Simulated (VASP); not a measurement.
A run of VASP 6.6.1 is set up as follows.

File INCAR:

```
PREC = Accurate
ENCUT = 600
EDIFF = 1E-6
ISMEAR = 0
SIGMA = 0.02
LREAL = False
LASPH = True
NELM = 120
ALGO = Normal
ISIF = 2
LWAVE = False
LCHARG = True
GGA = PE
LELF = True
LVHAR = True
NBANDS = 16
GGA_COMPAT = False
```

KPOINTS

```
regular mesh
0
Gamma
  12 12 4
```

Contents of POSCAR:

```
BN
1.0
    2.5115137758      0.0000000000      0.0000000000
   -1.2557568879      2.1750347318      0.0000000000
    0.0000000000      0.0000000000      8.3763865010
B N
2 2
Direct
    0.3333333333      0.6666666667      0.2500000000
    0.6666666667      0.3333333333      0.7500000000
    0.3333333333      0.6666666667      0.7500000000
    0.6666666667      0.3333333333      0.2500000000
```

Potentials or basis: VASP PAW PBE potentials, release 64 (B, N).

Run with:

```bash
$ cat potpaw_PBE.64/B/POTCAR potpaw_PBE.64/N/POTCAR > POTCAR
$ mpirun -np 1 vasp_std > vasp.out
```

Question: What does it give for the band gap on the k mesh?

Answer: 4.39 eV (least direct gap 4.66 eV).

Question: Estimate the pressure.

Answer: 0.1 GPa.

Stress tensor (GPa, compression positive):
```
 0.19  0.00  0.00
 0.00  0.19  0.00
 0.00  0.00 -0.17
```

Caveat: this functional lacks dispersion, which binds layers or chains, so the pressure and a relaxed spacing across them are unreliable. A k mesh can miss the band edges.

Run time: the PBE single point behind this (4 atoms in its input) took 69 s of wall time on one MPI rank of Intel Xeon (Emerald Rapids). The host was shared with other jobs.
